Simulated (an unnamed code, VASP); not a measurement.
# Two plane-wave programs on Ca2TaO4

```
Ca Ta O
1.0
     3.76953    0.00000    0.00000
     0.00000    3.76953    0.00000
     0.00000    0.00000    6.55456
Ca Ta O
2 1 4
Direct
  0.00000 0.50000 0.00000
  0.50000 0.00000 0.00000
  0.50000 0.50000 0.50000
  0.00000 0.50000 0.32105
  0.50000 0.00000 0.32105
  0.00000 0.50000 0.67895
  0.50000 0.00000 0.67895
```

Alike in both runs: functional PBE; k mesh 3 × 3 × 2; occupations gaussian, width 0.15 eV; no spin polarisation.

The unnamed code relaxed the structure, and its values are those at the end. VASP's run is a single point on that final structure, the one shown.

|  | VASP | unnamed code |
| --- | --- | --- |
| version | VASP 6.6.1 | unnamed code |
| potentials or method | VASP PAW PBE potentials, release 64 (Ca_sv, Ta_pv, O) | scalar-relativistic, plane waves, PAW |
| plane-wave cutoff (eV) | 600 | 420 |
| valence electrons in the cell | 55 | 57 |

```csv
,VASP,unnamed code,unnamed code less VASP
gap on the k mesh at the Fermi level (eV),none,none,-
pressure (GPa),0.6,0.0,-0.57
rms of the force components (eV/Å),0.026,0.001,-0.0246
```

A gap of «none» marks a metal or a gap that the smearing closes. VASP's potentials hold 55 valence electrons a cell and the unnamed code's 57, so a difference there can come from the potentials and not from the codes.

The k mesh is coarse, so the values compare programs but aren't converged. Neither program's run includes spin-orbit coupling.

How long it took:

- unnamed code: 50 s of wall time on 1 thread of an Intel Xeon at 2.7 GHz, started by `dft run input.yaml --threads 1 --pin off --max-ram 2560MiB --backend cpu --events-out ev --progress --plain --runs-dir out`.

Each run was timed once on a shared host, so it is rough. The unnamed code's time covers its whole relaxation, of 16 steps. The unnamed code was a development build. These times show the scale of the cost.
